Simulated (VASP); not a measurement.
Input of a VASP 6.6.1 run:

The input INCAR:

```
SYSTEM = LiF
PREC = Accurate ; ENCUT = 750
EDIFF = 1E-6 ; ISMEAR = 0
SIGMA = 0.02 ; LREAL = .False.
LASPH = .True. ; NELM = 120
ALGO = Normal ; ISIF = 2
LWAVE = .False. ; LCHARG = .False.
GGA = PE ; NBANDS = 12
GGA_COMPAT = .False.
```

Contents of KPOINTS:

```
Automatic mesh
0
Gamma
  10 10 10
  0 0 0
```

Contents of POSCAR:

```
LiF
1.0
    0.0000000000      2.0132933237      2.0132933237
    2.0132933237      0.0000000000      2.0132933237
    2.0132933237      2.0132933237      0.0000000000
Li F
1 1
Direct
    0.0000000000      0.0000000000      0.0000000000
    0.5000000000      0.5000000000      0.5000000000
```

Potentials or basis: VASP PAW PBE potentials, release 64 (Li_sv, F).

Run with:

```bash
$ cat potpaw_PBE.64/Li_sv/POTCAR potpaw_PBE.64/F/POTCAR > POTCAR
$ mpirun -np 1 vasp_std > vasp.out
```

(1) What does it give for the band gap on the k mesh?

(2) What does it give for the pressure?

Answers

(1) 9.09 eV.

(2) 1.5 GPa.

Cost: the PBE single point behind this (2 atoms in its input) took 30 s of wall time on one MPI rank of Intel Xeon 8481C. The host was shared with other jobs, which can slow a run.
